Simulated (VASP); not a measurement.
BeH2:

```
Be H
1.0
    -1.65215    1.84186    2.17270
     1.65215   -1.84186    2.17270
     1.65215    1.84186   -2.17270
Be H
1 2
Direct
  0.00000 0.00000 0.00000
  0.50000 0.34168 0.84168
  0.50000 0.65832 0.15832
```

The cell was built from a structure type or drawn by symmetry, and may not be a known phase.

| Property | Result |
| --- | --- |
| Program | VASP 6.6.1 |
| Task | relaxation of cell and atoms |
| Functional | PBE |
| Potentials or basis | VASP PAW PBE potentials, release 64 (Be, H) |
| Cutoff | 600 eV |
| k mesh | 6 × 6 × 6 |
| Occupations | gaussian, width 0.15 eV |
| Spin | no spin polarisation |

At the start: pressure -13.3 GPa; volume 8.82 Å³/atom.

Task: Where does the relaxation end?

Result: Over 32 steps the energy falls by 851.6 meV/atom and the volume is 6.64 Å³/atom (-24.7 %); space group Immm (No. 71, to 0.1 Å) before and after.

Step by step:
| step | energy change (eV) | largest force (eV/Å) | pressure (GPa) | volume (Å³) |
| --- | --- | --- | --- | --- |
| 1 | 0.0000 | 0.5107 | -13.26 | 26.45 |
| 2 | -0.2194 | 0.0078 | -10.81 | 23.75 |
| 3 | -0.3377 | 0.9636 | -5.81 | 21.16 |
| 4 | -0.3431 | 1.3123 | -3.99 | 20.51 |
| 5 | -0.5382 | 1.3631 | -3.44 | 18.48 |
| 6 | -0.7483 | 1.2251 | 2.83 | 16.03 |
| 7 | -0.6536 | 0.7840 | 42.37 | 11.77 |
| 8 | -0.8122 | 1.1361 | 12.33 | 14.35 |
| 9 | -1.0923 | 0.5591 | 13.47 | 14.01 |
| 10 | -1.2046 | 2.1083 | 33.52 | 12.81 |
| 11 | -1.3511 | 0.7426 | 21.38 | 13.40 |
| 12 | -1.5615 | 1.0520 | 19.04 | 13.67 |
| 13 | -1.7603 | 1.4886 | 17.22 | 14.11 |
| 14 | -1.7704 | 1.6204 | 17.61 | 14.24 |
| 15 | -1.7392 | 1.7621 | 19.11 | 14.43 |
| 16 | -1.9867 | 0.9372 | 7.90 | 15.44 |
| 17 | -2.0560 | 0.3564 | 0.69 | 16.29 |
| 18 | -2.0579 | 0.2762 | -0.33 | 16.43 |
| 19 | -2.0933 | 0.2216 | -0.15 | 16.45 |
| 20 | -2.1931 | 0.1033 | 0.83 | 16.49 |
| 21 | -2.3360 | 0.2284 | 3.20 | 16.40 |
| 22 | -2.1176 | 0.9809 | 13.11 | 15.63 |
| 23 | -2.3671 | 0.4010 | 5.24 | 16.26 |
| 24 | -2.4171 | 0.3366 | 4.59 | 16.54 |
| 25 | -2.5083 | 0.1486 | 4.66 | 17.29 |
| 26 | -2.4338 | 0.3693 | 8.67 | 18.40 |
| 27 | -2.5221 | 0.0372 | 5.50 | 17.73 |
| 28 | -2.5239 | 0.0002 | 5.17 | 17.64 |
| 29 | -2.5397 | 0.1188 | 2.26 | 18.32 |
| 30 | -2.5445 | 0.2508 | -0.68 | 19.12 |
| 31 | -2.5517 | 0.1388 | -0.45 | 19.50 |
| 32 | -2.5549 | 0.0257 | -0.09 | 19.92 |

Final structure:
```yaml
crystal:
  lattice:
    - [-2.04095, 1.06244, 2.29652]
    - [2.04095, -1.06244, 2.29652]
    - [2.04095, 1.06244, -2.29652]
  atoms:
    - { symbol: Be, position: [0.00000, 0.00000, 0.00000] }
    - { symbol: H, position: [0.50000, 0.26318, 0.76318] }
    - { symbol: H, position: [0.50000, 0.73682, 0.23682] }
```

Caveat: the k points lie up to 0.54 Å⁻¹ apart in the final cell, too coarse for converged energies and pressures of a metal; the volume moved by over 15 % at a fixed basis, so the end points are rough.

Time and hardware: the PBE cell relaxation behind this (3 atoms in its input) took 5 min (wall time) on one MPI rank of Intel Xeon 8259CL. Command: `mpirun -np 1 vasp_std > vasp.out`. The host was shared with other jobs.
